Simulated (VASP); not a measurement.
Crystal: HfB.

```xyz
4
Lattice="3.4900 0.0000 0.0000 -1.7450 3.0224 0.0000 0.0000 0.0000 5.6992" Properties=species:S:1:pos:R:3 pbc="T T T"
Hf    0.0000    2.0150    0.0000
Hf    1.7450    1.0075    2.8496
B     0.0000    2.0150    2.1372
B     1.7450    1.0075    4.9868
```

- Program: VASP 6.6.1
- Task: relaxation of cell and atoms
- Functional: PBE
- Potentials or basis: VASP PAW PBE potentials, release 64 (Hf_pv, B)
- Cutoff: 500 eV
- k mesh: 7 × 7 × 4
- Occupations: fermi-dirac, width 0.1 eV
- Spin: no spin polarisation

At the start: pressure 26.6 GPa; volume 15.03 Å³/atom.

Question: How do energy, volume and symmetry change on relaxing?

Answer: Over 29 steps the energy falls by 553.5 meV/atom and the volume is 17.28 Å³/atom (+15.0 %); space group P6_3mc (No. 186, to 0.1 Å) before, P6_3/mmc (No. 194, to 0.1 Å).

Step by step:
```tsv
step	energy change (eV)	largest force (eV/Å)	pressure (GPa)	volume (Å³)
1	0.0000	0.6265	26.61	60.12
2	-0.3198	0.0513	-13.20	84.54
3	-0.8925	0.2566	-0.91	72.28
4	-0.8928	0.2622	-0.53	72.02
5	-0.9632	0.5367	-0.68	71.93
6	-1.1272	1.5725	-0.16	71.36
7	-0.9054	4.3647	7.53	68.74
8	-1.1038	2.8871	2.48	70.42
9	-1.1097	2.8945	2.47	70.42
10	-1.1272	2.9174	2.45	70.43
11	-1.1612	2.9657	2.43	70.44
12	-1.2250	3.0587	2.47	70.42
13	-1.3235	3.1809	2.90	70.26
14	-1.1083	3.1017	7.47	69.41
15	-1.2884	3.3520	3.62	70.11
16	-1.2649	3.3292	4.78	69.84
17	-1.4074	2.8035	3.95	70.12
18	-1.5745	1.2006	2.96	70.93
19	-1.7137	1.0665	1.56	71.13
20	-1.9948	0.7518	-1.49	71.68
21	-2.1303	0.3513	-5.44	72.50
22	-2.1395	0.4152	-4.76	72.36
23	-2.1734	0.3594	-3.30	71.29
24	-2.2063	0.2391	0.00	69.14
25	-2.2068	0.2201	0.54	68.82
26	-2.2098	0.1667	0.39	68.90
27	-2.2137	0.0069	-0.05	69.14
28	-2.2137	0.0008	-0.07	69.14
29	-2.2139	0.0026	0.02	69.12
```

Final structure:
```
Hf B
1.0
     4.08801    0.00000    0.00000
    -2.04401    3.54032    0.00000
     0.00000    0.00000    4.77552
Hf B
2 2
Cartesian
  0.0000 2.3602 4.4769
  2.0440 1.1801 2.0891
  0.0000 2.3602 2.0895
  2.0440 1.1801 4.4772
```

Caveat: a cell axis changed by over 15 % at a fixed basis, so the end point is rough.

Cost: the PBE cell relaxation behind this (4 atoms in its input) took 6.1 min (wall time) on one MPI rank of Intel Xeon (Emerald Rapids). The command was `mpirun -np 1 vasp_std > vasp.out`. The host was shared with other jobs, which can slow a run.
